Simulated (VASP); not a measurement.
# NiO (Fm-3m) in VASP: settings compared, part 2 of 2

VASP 6.6.1. The steps go on from the part before.

## Step 4: Single point, PBEsol-based screened hybrid with 25 % exact exchange, collinear spin, ferromagnetic start

This run uses another cell than the first one, of 8.92 Å³/atom.

POSCAR

```
NiO
1.0
    0.0000000000      2.0740483951      2.0740483951
    2.0740483951      0.0000000000      2.0740483951
    2.0740483951      2.0740483951      0.0000000000
Ni O
1 1
Direct
    0.0000000000      0.0000000000      0.0000000000
    0.5000000000      0.5000000000      0.5000000000
```

INCAR.step1

```
SYSTEM = NiO
ALGO     = Normal         ! electronic algorithm
EDIFF    = 1E-5           ! SCF threshold, eV
ENCUT    = 640            ! plane-wave cutoff, eV
GGA      = PE             ! functional
GGA_COMPAT= .False.      
ISIF     = 2              ! what is computed and relaxed
ISMEAR   = -1             ! smearing method
ISPIN    = 2              ! spin polarisation
KPAR     = 8            
LASPH    = .True.         ! aspherical terms in the spheres
LCHARG   = .False.        ! write CHGCAR
LMAXMIX  = 4              ! l up to which the mixer works
LORBIT   = 11             ! projections on sites
LREAL    = .False.        ! projectors in reciprocal space
LWAVE    = .True.         ! write WAVECAR
MAGMOM   = 1 0            ! initial moments
NBANDS   = 19             ! bands
NELM     = 200            ! most SCF steps
PREC     = Accurate       ! precision mode
SIGMA    = 0.05           ! smearing width, eV
```

INCAR.step2

```
SYSTEM = NiO
AEXX     = 0.25           ! exact-exchange fraction
ALGO     = Normal         ! electronic algorithm
EDIFF    = 1E-6           ! SCF threshold, eV
ENCUT    = 640            ! plane-wave cutoff, eV
GGA      = PS             ! functional
GGA_COMPAT= .False.      
HFSCREEN = 0.207          ! screening, 1/A
ISIF     = 2              ! what is computed and relaxed
ISMEAR   = -1             ! smearing method
ISPIN    = 2              ! spin polarisation
ISTART   = 1            
KPAR     = 8            
LASPH    = .True.         ! aspherical terms in the spheres
LCHARG   = .False.        ! write CHGCAR
LHFCALC  = .True.         ! exact exchange
LMAXMIX  = 4              ! l up to which the mixer works
LORBIT   = 11             ! projections on sites
LREAL    = .False.        ! projectors in reciprocal space
LWAVE    = .False.        ! write WAVECAR
MAGMOM   = 1 0            ! initial moments
NBANDS   = 19             ! bands
NELM     = 200            ! most SCF steps
PREC     = Accurate       ! precision mode
PRECFOCK = Normal       
SIGMA    = 0.05           ! smearing width, eV
```

KPOINTS

```
k-points
0
Gamma
  6 6 6
  0 0 0
```

Potentials or basis: VASP PAW PBE potentials, release 64 (Ni, O).

The run is started by

```console
cat potpaw_PBE.64/Ni/POTCAR potpaw_PBE.64/O/POTCAR > POTCAR
cp INCAR.step1 INCAR
mpirun -np 8 vasp_std > vasp.out
cp INCAR.step2 INCAR
mpirun -np 8 vasp_std > vasp.out
```

It took 11 min on 8 MPI ranks of Intel Xeon Platinum 8259CL at 2.50GHz (Skylake/Cascade Lake), shared host; peak memory 0.25 GiB.

The run converged. Its results:

```yaml
Free_energy: -16.8740 eV
Pressure: 0.2 GPa
Band_gap_on_the_k_mesh: 2.71 eV (least direct gap 3.81 eV)
Net_moment: 2.00 μB per cell
Site_moments: Ni +1.73; O +0.24 μB
Valence_electrons_inside_the_program's_atomic_spheres: Ni 8.95; O 5.05
```

Levels at points of the mesh, in eV from the valence-band top:
Spin up:
```tsv
k point	band 5	band 6	band 7	band 8	band 9	band 10	band 11	band 12	band 13	band 14
(0.00, 0.00, 0.00)	-4.18	-4.18	-2.51	-2.51	-2.51	3.67	19.99	21.18	21.18	21.18
(0.50, 0.00, 0.00)	-3.55	-3.55	-2.62	0.00	0.00	7.58	12.90	16.32	16.32	23.86
(0.50, 0.50, 0.00)	-4.03	-4.03	-4.02	-3.21	-3.21	8.36	13.34	13.99	19.56	19.56
```
Spin down:
```tsv
k point	band 5	band 6	band 7	band 8	band 9	band 10
(0.00, 0.00, 0.00)	-1.70	-1.70	-1.70	2.71	2.71	4.15
(0.50, 0.00, 0.00)	-1.73	-1.73	-1.35	5.84	5.84	7.79
(0.50, 0.50, 0.00)	-3.33	-1.85	-1.85	3.30	4.02	8.91
```

Caveat: the k points lie up to 0.44 Å⁻¹ apart; the PAW data sets were made with another functional, which shifts forces and pressure a little; a cell with one magnetic atom can't hold antiferromagnetic order, which such compounds often take.

## Step 5: Single point, r2SCAN+D4, collinear spin, ferromagnetic start

This run uses another cell than the first one, of 8.71 Å³/atom.

POSCAR

```
NiO
1.0
    0.0000000000      2.0577103256      2.0577103256
    2.0577103256      0.0000000000      2.0577103256
    2.0577103256      2.0577103256      0.0000000000
Ni O
1 1
Direct
    0.0000000000      0.0000000000      0.0000000000
    0.5000000000      0.5000000000      0.5000000000
```

INCAR.step1

```
SYSTEM = NiO
  ALGO = Normal
  EDIFF = 1E-5
  ENCUT = 770
  GGA = PE
  GGA_COMPAT = .False.
  ISMEAR = -1
  ISPIN = 2
  LASPH = .True.
  LCHARG = .False.
  LMAXMIX = 4
  LREAL = .False.
  LWAVE = .True.
  MAGMOM = 1 0
  NBANDS = 23
  NELM = 200
  PREC = Accurate
  SIGMA = 0.05
```

INCAR.step2

```
SYSTEM = NiO
  ALGO = Normal
  EDIFF = 1E-6
  ENCUT = 770
  GGA_COMPAT = .False.
  ISIF = 2
  ISMEAR = -1
  ISPIN = 2
  ISTART = 1
  IVDW = 13
  LASPH = .True.
  LCHARG = .True.
  LELF = .True.
  LMAXMIX = 4
  LMIXTAU = .True.
  LORBIT = 11
  LREAL = .False.
  LVHAR = .True.
  LWAVE = .False.
  MAGMOM = 1 0
  METAGGA = R2SCAN
  NBANDS = 23
  NELM = 200
  PREC = Accurate
  SIGMA = 0.05
  VDW_A1 = 0.51559235
  VDW_A2 = 5.77342911
  VDW_S6 = 1.0
  VDW_S8 = 0.6018749
```

KPOINTS

```
k-points
0
Gamma
  11 11 11
  0 0 0
```

Potentials or basis: VASP PAW PBE potentials, release 64 (Ni_sv_GW, O).

The run is started by

```console
cat potpaw_PBE.64/Ni_sv_GW/POTCAR potpaw_PBE.64/O/POTCAR > POTCAR
cp INCAR.step1 INCAR
mpirun -np 1 vasp_std > vasp.out
cp INCAR.step2 INCAR
mpirun -np 1 vasp_std > vasp.out
```

It took 8.7 min on 1 thread of Intel Xeon Platinum 8375C at 2.90GHz (Ice Lake), shared host; peak memory 0.24 GiB.

Results (log left out):

```yaml
Free_energy: -21.3246 eV
Pressure: 10.7 GPa
Band_gap_on_the_k_mesh: 0.70 eV (least direct gap 1.75 eV)
Net_moment: 2.00 μB per cell
Site_moments: Ni +1.70; O +0.27 μB
Valence_electrons_inside_the_program's_atomic_spheres: Ni 16.15; O 5.08
Dispersion_energy_per_atom: -0.121 eV
```

Levels at points of the mesh, in eV from the valence-band top:
Spin up:
```
           k point  band 10  band 11  band 12  band 13  band 14  band 15  band 16  band 17
(0.00, 0.00, 0.00)    -3.22    -3.07    -3.07    -3.07     2.37    18.84    19.92    19.92
```
Spin down:
```tsv
k point	band 9	band 10	band 11	band 12	band 13	band 14
(0.00, 0.00, 0.00)	-2.33	-2.33	-2.33	0.70	0.70	2.96
```

Caveat: the cell stands under pressure; the PAW data sets were made with another functional, which shifts forces and pressure a little; an odd mesh through Γ misses points on the zone boundary, where band edges can lie; a cell with one magnetic atom can't hold antiferromagnetic order, which such compounds often take. r2SCAN opens gaps a little over a GGA but as a rule still falls short of measured ones.

## Step 6: Overview

```csv
level,potentials or basis,cell,k mesh,cutoff (eV),grid for exact exchange (PRECFOCK),share of exact exchange,second try,screening parameter,gap on the mesh (eV),pressure (GPa),moment (μB)
r2SCAN+D3(BJ),"VASP PAW PBE potentials, release 64 (Ni_sv_GW, O)","a = 2.969 Å, angles 60.0°, 2 atoms",11 × 11 × 11,770,-,-,-,-,0.91,-3.6,2.00
r2SCAN+D3(BJ),"VASP PAW PBE potentials, release 64 (Ni_sv_GW, O)","a = 2.930 Å, angles 60.0°, 2 atoms",11 × 11 × 11,770,-,-,-,-,0.77,5.6,2.00
PBEsol-based screened hybrid with 25 % exact exchange,"VASP PAW PBE potentials, release 64 (Ni, O)","a = 2.933 Å, angles 60.0°, 2 atoms",6 × 6 × 6,640,Normal,0.25,timeout,0.207 1/Å,2.71,0.2,2.00
r2SCAN+D4,"VASP PAW PBE potentials, release 64 (Ni_sv_GW, O)","a = 2.910 Å, angles 60.0°, 2 atoms",11 × 11 × 11,770,-,-,-,-,0.70,10.7,2.00
```

Alike in all rows: task single point; spin collinear, ferromagnetic start; smearing fermi-dirac 0.05 eV.

Caveats: some runs use coarse meshes; the PAW data sets were made with another functional, which shifts forces and pressure a little; a cell with one magnetic atom can't hold antiferromagnetic order, which such compounds often take; an odd mesh through Γ misses points on the zone boundary, where band edges can lie (at least some runs); the cell stands under pressure (at least some runs); the cell stands under tension (at least some runs).

Absolute energies hang on the potentials; compare differences alone.
